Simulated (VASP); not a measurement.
# W2C3 in VASP: notebook

W2C3 is run at these levels: PBE; tasks: single point.

Program: VASP 6.6.1. These are calculated values, not measurements. Logs are shortened: lines on timing, memory, paths and dates and some standing lists are left out, and cuts for length are marked.

### Step 1. The cell of the first run

The structure is trigonal, space group P-3m1 (No. 164). The conventional cell has a = 5.381 Å, b = 5.381 Å, c = 2.835 Å, α = 90.00°, β = 90.00°, γ = 120.00°. Within 2.9 Å of W (site symmetry 3m) lie 6 C at 2.09 to 2.12 Å and 2 W at 2.84 Å. C (site symmetry 2/m) has 4 W at 2.09 to 2.12 Å and 6 C at 2.69 to 2.84 Å within 2.9 Å.

The cell was generated, and may not be a known phase.

### Step 2. Single point, PBE

INCAR reads:

```
SYSTEM = W2C3
PREC = Accurate
ENCUT = 600
EDIFF = 1E-6
ISMEAR = 0
SIGMA = 0.2
LREAL = .FALSE.
LASPH = .TRUE.
NELM = 120
ALGO = Normal
ISIF = 2
LWAVE = .FALSE.
LCHARG = .FALSE.
GGA = PE
NBANDS = 28
GGA_COMPAT = .FALSE.
```

KPOINTS reads:

```
regular mesh
0
G
  4 4 4
  0 0 0
```

POSCAR reads:

```
W2C3
1.0
    5.3810073564      0.0000000031      0.0000000000
   -2.6905036809      4.6600890671      0.0000000000
    0.0000000000      0.0000000000      2.8354518591
W C
2 3
Direct
    0.3333333333      0.6666666667      0.4932123439
    0.6666666667      0.3333333333      0.5067876561
    0.5000000000      0.0000000000      0.0000000000
    0.0000000000      0.5000000000      0.0000000000
    0.5000000000      0.5000000000      0.0000000000
```

Potentials or basis: VASP PAW PBE potentials, release 64 (W_sv, C).

Command:

```
> cat potpaw_PBE.64/W_sv/POTCAR potpaw_PBE.64/C/POTCAR > POTCAR
> mpirun -np 1 vasp_std > vasp.out
```

OUTCAR:

```text
SYSTEM = W2C3
   PREC = Accurate
   ENCUT = 600
   EDIFF = 1E-6
   ISMEAR = 0
   LREAL = .FALSE.
   LASPH = .TRUE.
   NELM = 120
   ISIF = 2
   GGA = PE

 ion  position               nearest neighbor table
   1  0.333  0.667  0.493-   4 2.09   3 2.09   5 2.09   4 2.12   3 2.12   5 2.12   2 3.11   2 3.11
                             2 3.11
   2  0.667  0.333  0.507-   4 2.09   3 2.09   5 2.09   4 2.12   3 2.12   5 2.12   1 3.11   1 3.11
                             1 3.11
   3  0.500  0.000  0.000-   1 2.09   2 2.09   2 2.12   1 2.12
   4  0.000  0.500  0.000-   1 2.09   2 2.09   2 2.12   1 2.12
   5  0.500  0.500  0.000-   1 2.09   2 2.09   2 2.12   1 2.12

  LATTYP: Found a hexagonal cell.
 ALAT       =     5.3810073564
 C/A-ratio  =     0.5269369974

  Lattice vectors:

 A1 = (   5.3810073564,   0.0000000031,   0.0000000000)
 A2 = (  -2.6905036809,   4.6600890671,   0.0000000000)
 A3 = (   0.0000000000,   0.0000000000,   2.8354518591)

Analysis of symmetry for initial positions (statically):
=====================================================================
 Subroutine PRICEL returns:
 Original cell was already a primitive cell.

 Routine SETGRP: Setting up the symmetry group for a
 hexagonal supercell.

 Subroutine GETGRP returns: Found 12 space group operations
 (whereof 12 operations were pure point group operations)
 out of a pool of 24 trial point group operations.

The static configuration has the point symmetry D_3d.

Analysis of symmetry for dynamics (positions and initial velocities):
=====================================================================
 Subroutine PRICEL returns:
 Original cell was already a primitive cell.

 Routine SETGRP: Setting up the symmetry group for a
 hexagonal supercell.

 Subroutine GETGRP returns: Found 12 space group operations
 (whereof 12 operations were pure point group operations)
 out of a pool of 24 trial point group operations.

The dynamic configuration has the point symmetry D_3d.

 Subroutine INISYM returns: Found 12 space group operations
 (whereof 12 operations are pure point group operations),
 and found     1 'primitive' translations

----------------------------------------------------------------------------------------

                                     Primitive cell

  volume of cell :      71.1017

  direct lattice vectors                    reciprocal lattice vectors
     5.381007356  0.000000003  0.000000000     0.185838809  0.107294087  0.000000000
    -2.690503681  4.660089067  0.000000000    -0.000000000  0.214588173  0.000000000
     0.000000000  0.000000000  2.835451859     0.000000000  0.000000000  0.352677474

  length of vectors
     5.381007356  5.381007356  2.835451859     0.214588173  0.214588173  0.352677474

  position of ions in fractional coordinates (direct lattice)
     0.333333333  0.666666667  0.493212344
     0.666666667  0.333333333  0.506787656
     0.500000000  1.000000000  0.000000000
     0.000000000  0.500000000  0.000000000
     0.500000000  0.500000000  0.000000000

  ion indices of the primitive-cell ions
   primitive index   ion index
                 1           1
                 2           2
                 3           3
                 4           4
                 5           5

----------------------------------------------------------------------------------------

 KPOINTS: regular mesh

Automatic generation of k-mesh.
 Grid dimensions read from file:
 generate k-points for:    4    4    4

 Generating k-lattice:

  Cartesian coordinates                     Fractional coordinates (reciprocal lattice)
     0.046459702  0.026823522  0.000000000     0.250000000  0.000000000  0.000000000
    -0.000000000  0.053647043  0.000000000    -0.000000000  0.250000000  0.000000000
     0.000000000  0.000000000  0.088169369     0.000000000  0.000000000  0.250000000

  Length of vectors
     0.053647043  0.053647043  0.088169369

  Shift w.r.t. Gamma in fractional coordinates (k-lattice)
     0.000000000  0.000000000  0.000000000

 Subroutine IBZKPT returns following result:
 ===========================================

 Found     13 irreducible k-points:

 Following reciprocal coordinates:
            Coordinates               Weight
  0.000000  0.000000  0.000000      1.000000
  0.250000  0.000000  0.000000      6.000000
  0.500000  0.000000  0.000000      3.000000
  0.250000  0.250000  0.000000      6.000000
  0.000000  0.000000  0.250000      2.000000
  0.250000  0.000000  0.250000      6.000000
  0.000000  0.250000  0.250000      6.000000
  0.500000  0.000000  0.250000      6.000000
  0.250000  0.250000  0.250000     12.000000
  0.000000  0.000000  0.500000      1.000000
  0.250000  0.000000  0.500000      6.000000
  0.500000  0.000000  0.500000      3.000000
  0.250000  0.250000  0.500000      6.000000
   k-points           NKPTS =     13   k-points in BZ     NKDIM =     13   number of bands    NBANDS=     28
   number of dos      NEDOS =    301   number of ions     NIONS =      5
   total plane-waves  NPLWV =  55296
   dimension x,y,z NGX =    48 NGY =   48 NGZ =   24
   dimension x,y,z NGXF=    96 NGYF=   96 NGZF=   48
   ions per type =               2   3
   NGX,Y,Z   is equivalent  to a cutoff of  14.83, 14.83, 14.07 a.u.
   NGXF,Y,Z  is equivalent  to a cutoff of  29.66, 29.66, 28.14 a.u.
 SYSTEM =  W2C3
   PREC   = accura    normal or accurate (medium, high low for compatibility)
   ISTART =      0    job   : 0-new  1-cont  2-samecut
   ICHARG =      2    charge: 1-file 2-atom 10-const
   ISPIN  =      1    spin polarized calculation?
   LNONCOLLINEAR =      F non collinear calculations
   LSORBIT =      F    spin-orbit coupling
   LASPH  =      T    aspherical Exc in radial PAW
   ENCUT  =  600.0 eV  44.10 Ry    6.64 a.u.  10.75 10.75  5.66*2*pi/ulx,y,z
   NELM   =    120;   NELMIN=  2; NELMDL= -5     # of ELM steps
   EDIFF  = 0.1E-05   stopping-criterion for ELM
   LREAL  =      F    real-space projection
   EDIFFG = 0.1E-04   stopping-criterion for IOM
   NSW    =      0    number of steps for IOM
   IBRION =     -1    ionic relax: 0-MD 1-quasi-New 2-CG
   NFREE  =      0    steps in history (QN), initial steepest desc. (CG)
   ISIF   =      2    stress and relaxation
   ISYM   =      2    0-nonsym 1-usesym 2-fastsym
   POTIM  = 0.5000    time-step for ionic-motion
   TEBEG  =    0.0;   TEEND  =   0.0 temperature during run
   PSTRESS=    0.0 pullay stress
   NELECT =      40.0000    total number of electrons
   NUPDOWN=      -1.0000    fix difference up-down
   EMIN   =  10.00;   EMAX   =-10.00  energy-range for DOS
   EFERMI =   0.00;   METHOD = LEGACY
   ISMEAR =     0;   SIGMA  =   0.20  broadening in eV -4-tet -1-fermi 0-gaus
   EFERMI_NEDOS =   21; number of points for ismear=-14 and -15
   IALGO  =     38    algorithm
   IMIX   =      4    mixing-type and parameters
     AMIX     =   0.40;   BMIX     =  1.00
     AMIX_MAG =   1.60;   BMIX_MAG =  1.00
  volume/ion in A,a.u.               =      14.22        95.96
  Fermi-wavevector in a.u.,A,eV,Ry     =   1.351455  2.553879 24.850083  1.826430
  Thomas-Fermi vector in A             =   2.478875
   LORBIT       =      0    0 simple, 1 ext, 2 COOP (PROOUT), +10 PAW based schemes
   GGA     = PE    functional components
   LHFCALC =     F    Hartree Fock is set to
   AEXX    =    0.0000 exact exchange contribution
   IVDW    =     0    specifies the selected vdW correction
   LEPSILON=     F    determine dielectric tensor
   LRPA    =     F    only Hartree local field effects (RPA)
 non-spin polarized calculation
 Gauss-broadening in eV      SIGMA  =   0.20
  energy-cutoff  :      600.00
  volume of cell :       71.10
 maximum number of plane-waves:      2400
 NGX is ok and might be reduce to    48

 number of electron      40.0000002 magnetization

 Free energy of the ion-electron system (eV)
  ---------------------------------------------------
  ext. energy  EPLUGINS =         0.00000000
  ---------------------------------------------------
  free energy    TOTEN  =       -49.49717161 eV

  energy without entropy =      -49.45350110  energy(sigma->0) =      -49.47533636

 E-fermi :   6.0866     XC(G=0): -10.7453

 val. band max:        5.9991487472   @ k =   0.2500   0.2500   0.5000
 cond. band min:       6.1160877395   @ k =   0.0000   0.0000   0.5000
 fundamental gap:      0.1169389924
 Fermi energy:         6.0866277130

 k-point     1 :       0.0000    0.0000    0.0000
  band No.  band energies     occupation
      1     -68.8196      2.00000
      2     -68.8014      2.00000
      3     -33.1682      2.00000
      4     -33.1682      2.00000
      5     -32.9499      2.00000
      6     -32.9499      2.00000
[... 20 lines left out ...]
     27      10.5215      0.00000
     28      12.2202      0.00000

 k-point     2 :       0.2500    0.0000    0.0000
  band No.  band energies     occupation
      1     -68.8172      2.00000
      2     -68.8037      2.00000
      3     -33.1752      2.00000
      4     -33.1444      2.00000
      5     -32.9746      2.00000
      6     -32.9427      2.00000
[... 20 lines left out ...]
     27      11.2984      0.00000
     28      11.7887      0.00000

 k-point     3 :       0.5000    0.0000    0.0000
  band No.  band energies     occupation
      1     -68.8135      2.00000
      2     -68.8074      2.00000
      3     -33.1817      2.00000
      4     -33.1100      2.00000
      5     -33.0098      2.00000
      6     -32.9360      2.00000
[... 20 lines left out ...]
     27      10.7560      0.00000
     28      11.1820      0.00000

 k-point     4 :       0.2500    0.2500    0.0000
  band No.  band energies     occupation
      1     -68.8135      2.00000
      2     -68.8074      2.00000
      3     -33.1854      2.00000
      4     -33.0999      2.00000
      5     -33.0199      2.00000
      6     -32.9323      2.00000
[... 237 lines left out ...]
     27      11.8777      0.00000
     28      11.9329      0.00000

 k-point    12 :       0.5000    0.0000    0.5000
  band No.  band energies     occupation
      1     -68.7721      2.00000
      2     -68.7660      2.00000
      3     -33.5437      2.00000
      4     -33.5207      2.00000
      5     -33.0815      2.00000
      6     -33.0115      2.00000
[... 20 lines left out ...]
     27      12.5617      0.00000
     28      13.3119      0.00000

 k-point    13 :       0.2500    0.2500    0.5000
  band No.  band energies     occupation
      1     -68.7721      2.00000
      2     -68.7660      2.00000
      3     -33.5437      2.00000
      4     -33.5207      2.00000
      5     -33.0846      2.00000
      6     -33.0029      2.00000
[... 20 lines left out ...]
     27      12.4518      0.00000
     28      13.0445      0.00000

------------------------ aborting loop because EDIFF is reached ----------------------------------------

  FORCE on cell =-STRESS in cart. coord.  units (eV):
  Direction    XX          YY          ZZ          XY          YZ          ZX
  --------------------------------------------------------------------------------------
  -------------------------------------------------------------------------------------
  Total        0.3430652      0.3430652      0.4071625     -0.0000000      0.0000000     -0.0000000
  in kB        7.7304935      7.7304935      9.1748359     -0.0000000      0.0000000     -0.0000000
  external PRESSURE =       8.2119410 kB  Pullay stress =       0.0000000 kB

 VOLUME and BASIS-vectors are now :
 -----------------------------------------------------------------------------
  energy-cutoff  :      600.00
  volume of cell :       71.10
      direct lattice vectors                 reciprocal lattice vectors
     5.381007356  0.000000003  0.000000000     0.185838809  0.107294087  0.000000000
    -2.690503681  4.660089067  0.000000000    -0.000000000  0.214588173  0.000000000
     0.000000000  0.000000000  2.835451859     0.000000000  0.000000000  0.352677474

 POSITION                                       TOTAL-FORCE (eV/Angst)
 -----------------------------------------------------------------------------------
     -0.00000      3.10673      1.39848        -0.000000      0.000000      0.013527
      2.69050      1.55336      1.43697         0.000000     -0.000000     -0.013527
      2.69050      0.00000      0.00000        -0.000000      0.000000      0.000000
     -1.34525      2.33004      0.00000        -0.000000      0.000000      0.000000
      1.34525      2.33004      0.00000        -0.000000      0.000000      0.000000
 -----------------------------------------------------------------------------------
    total drift:                               -0.000000      0.000000      0.000000

  FREE ENERGIE OF THE ION-ELECTRON SYSTEM (eV)
  ---------------------------------------------------
  free  energy   TOTEN  =       -49.4971716089 eV

  energy  without entropy=      -49.4535011028  energy(sigma->0) =      -49.47533636
```

It took 21 s on 1 thread of Intel Xeon (Emerald Rapids), shared host; peak memory 0.23 GiB.

What came out:

```
Free energy            : -49.4972 eV
Pressure               : 0.8 GPa
Largest force          : 0.014 eV/Å
Band gap on the k mesh : zero (bands 20 and 21 overlap by 1.02 eV)
```

Forces on the atoms (eV/Å):
```
W    0.000  0.000  0.014
W    0.000  0.000 -0.014
C    0.000  0.000  0.000
C    0.000  0.000  0.000
C    0.000  0.000  0.000
```

Levels at points of the mesh, in eV from the Fermi level:
| k point | band 16 | band 17 | band 18 | band 19 | band 20 | band 21 | band 22 | band 23 | band 24 | band 25 |
| --- | --- | --- | --- | --- | --- | --- | --- | --- | --- | --- |
| (0.00, 0.00, 0.00) | -3.86 | -3.86 | -0.95 | -0.95 | 0.25 | 0.54 | 0.54 | 1.01 | 1.01 | 1.11 |
| (0.50, 0.00, 0.00) | -3.90 | -3.19 | -2.20 | -2.11 | -0.82 | -0.20 | 0.72 | 1.15 | 1.27 | 4.45 |
| (0.00, 0.00, 0.50) | -5.14 | -3.52 | -0.70 | -0.70 | 0.03 | 0.03 | 2.12 | 3.35 | 3.47 | 4.11 |
| (0.50, 0.00, 0.50) | -4.89 | -4.69 | -0.95 | -0.75 | -0.40 | 0.83 | 1.24 | 1.69 | 1.75 | 3.74 |

Caveat: the k points lie up to 0.55 Å⁻¹ apart, too coarse for converged energies and pressures of a metal; spin-orbit coupling is left out, which moves the levels of the heavy elements.

### Step 3. Single point, PBE

This run uses another cell than the first one, of 13.90 Å³/atom.

INCAR reads:

```
SYSTEM = W2C3
PREC     = Accurate       ! precision mode
ENCUT    = 600            ! plane-wave cutoff, eV
EDIFF    = 1E-6           ! SCF threshold, eV
ISMEAR   = 0              ! smearing method
SIGMA    = 0.2            ! smearing width, eV
LREAL    = .FALSE.        ! projectors in reciprocal space
LASPH    = .TRUE.         ! aspherical terms in the spheres
NELM     = 120            ! most SCF steps
ALGO     = Normal         ! electronic algorithm
ISIF     = 2              ! what is computed and relaxed
LWAVE    = .FALSE.        ! write WAVECAR
LCHARG   = .FALSE.        ! write CHGCAR
GGA      = PE             ! functional
NBANDS   = 28             ! bands
GGA_COMPAT= .FALSE.
```

KPOINTS reads:

```
Automatic mesh
0
G
  5 5 3
  0 0 0
```

POSCAR reads:

```
W2C3
1.0
    4.5465519916      0.0000000000      0.0000000000
   -2.2732759958      3.9374295243      0.0000000000
    0.0000000000      0.0000000000      3.8815942149
W C
2 3
Direct
    0.3333333333      0.6666666667      0.0000000000
    0.6666666667      0.3333333333      0.0000000000
    0.0000000000      0.0000000000      0.6658480408
    0.0000000000      0.0000000000      0.3341519592
    0.0000000000      0.0000000000      0.0000000000
```

Potentials or basis: VASP PAW PBE potentials, release 64 (W_sv, C).

Command:

```
> cat potpaw_PBE.64/W_sv/POTCAR potpaw_PBE.64/C/POTCAR > POTCAR
> mpirun -np 1 vasp_std > vasp.out
```

Wall time 46 s (1 thread of Intel Xeon 8481C, shared host); peak memory 0.2 GiB.

Results (log left out):

```
Free energy            : -43.1287 eV
Pressure               : 0.2 GPa
Largest force          : 0.060 eV/Å
Band gap on the k mesh : zero (bands 20 and 21 overlap by 0.95 eV)
```

Forces in eV/Å, atoms in the order of the input:
```
W    0.000  0.000  0.000
W    0.000  0.000  0.000
C    0.000  0.000  0.060
C    0.000  0.000 -0.060
C    0.000  0.000  0.000
```

Stress tensor (GPa, compression positive):
```
 0.35  0.00  0.00
 0.00  0.35  0.00
 0.00  0.00 -0.03
```

Levels at points of the mesh, in eV from the Fermi level:
| k point | band 18 | band 19 | band 20 | band 21 | band 22 | band 23 |
| --- | --- | --- | --- | --- | --- | --- |
| (0.00, 0.00, 0.00) | -0.39 | -0.39 | 0.11 | 0.11 | 0.13 | 0.13 |

Caveat: the k points lie up to 0.54 Å⁻¹ apart, too coarse for converged energies and pressures of a metal; spin-orbit coupling is left out, which moves the levels of the heavy elements.

The gap in the log of VASP goes by the Fermi energy; the results here count the filled bands.